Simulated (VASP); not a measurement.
Write the native input for VASP 6.6.1 that does the following.

- Task: single point
- Functional: PBE
- Potentials or basis: VASP PAW PBE potentials, release 64 (Ca_sv, Br)
- Cutoff: 500 eV
- k mesh: 6 × 6 × 4
- Occupations: gaussian, width 0.1 eV
- Spin: no spin polarisation
- Dipole correction: no
- Further INCAR settings: ALGO = Normal; EDIFF = 1e-06; NBANDS = 16

The structure of CaBr lies in POSCAR:

```
CaBr
1.0
    3.9170223818      0.0000000000      0.0000000000
   -1.9585111909      3.3922408898      0.0000000000
    0.0000000000      0.0000000000      4.3410340000
Ca Br
1 1
Direct
    0.8810000000      0.7570000000      0.3360000000
    1.2143333333      1.4236666667      0.8360000000
```

One way to write it, as run:

INCAR

```
SYSTEM = CaBr
PREC = Accurate
ENCUT = 500
EDIFF = 1E-6
ISMEAR = 0
SIGMA = 0.1
LREAL = .False.
LASPH = .True.
NELM = 120
ALGO = Normal
ISIF = 2
LWAVE = .False.
LCHARG = .True.
GGA = PE
LELF = .True.
LVHAR = .True.
NBANDS = 16
GGA_COMPAT = .False.
```

KPOINTS

```
regular mesh
0
Gamma
  6 6 4
  0 0 0
```

Potentials or basis: VASP PAW PBE potentials, release 64 (Ca_sv, Br).

Command:

```console
$ cat potpaw_PBE.64/Ca_sv/POTCAR potpaw_PBE.64/Br/POTCAR > POTCAR
$ mpirun -np 1 vasp_std > vasp.out
```

Results of the run:

The pressure is 0.5 GPa and the band gap on the k mesh is zero (an odd number of electrons rules out a gap without spin polarisation).

Caveat: the k points lie up to 0.36 Å⁻¹ apart, too coarse for converged energies and pressures of a metal; an odd number of electrons without spin polarisation forces a metal; a magnetic or distorted state may lie lower.

Run time: 36 s on 1 thread of Intel Xeon 8481C, on a shared host, peak memory 0.17 GiB.
